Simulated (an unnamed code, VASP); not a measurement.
Zn: VASP beside the unnamed code

```xyz
2
Lattice="2.6144 0.0000 0.0000 -1.3072 2.2641 0.0000 0.0000 0.0000 4.8732" Properties=species:S:1:pos:R:3 pbc="T T T"
Zn    0.0000    1.5094    1.2183
Zn    1.3072    0.7547    3.6549
```

Alike in both runs: task relaxation of cell and atoms; functional LDA; k mesh 18 × 18 × 10; occupations gaussian, width 0.1 eV; no spin polarisation.

```csv
,VASP,unnamed code
version,VASP 6.6.1,unnamed code
potentials or method,"VASP PAW LDA potentials, release 64 (Zn), cutoff 600 eV","scalar-relativistic, plane waves, PAW"
valence electrons in the cell,24,24
```

VASP gave:

| Quantity | Value |
| --- | --- |
| gap on the k mesh at the Fermi level, each at its own relaxed structure (eV) | none |
| relaxed volume (Å³/atom) | 13.75 |
| relaxed cell length with the largest relative difference (Å) | 2.557 |

Question: Estimate the unnamed code's values.

Answer: gap on the k mesh at the Fermi level, each at its own relaxed structure (eV): none; relaxed volume (Å³/atom): 13.67; relaxed cell length with the largest relative difference (Å): 2.551.

LDA's correlation is that of Perdew and Zunger in VASP and of Perdew and Wang (1992) in the unnamed code. A gap of «none» marks a metal or a gap that the smearing closes.

Run times:

|  | VASP | unnamed code |
| --- | --- | --- |
| wall time | not given | 41 s |
| run on | 1 core | 2 threads |
| processor | Intel Xeon Platinum 8259CL (Skylake/Cascade Lake) | Intel Xeon at 2.6 GHz (Ice Lake) |
| launch command | `mpirun -np 1 vasp_std > vasp.out` | `dft run input.yaml --threads 2 --pin off --max-ram 6144MiB --backend cpu --events-out ev --progress --plain --runs-dir out` |

Each run was timed once on a shared host, so it is rough. The unnamed code's time covers its whole relaxation, of 6 steps. The unnamed code was a development build. These times show the scale of the cost.
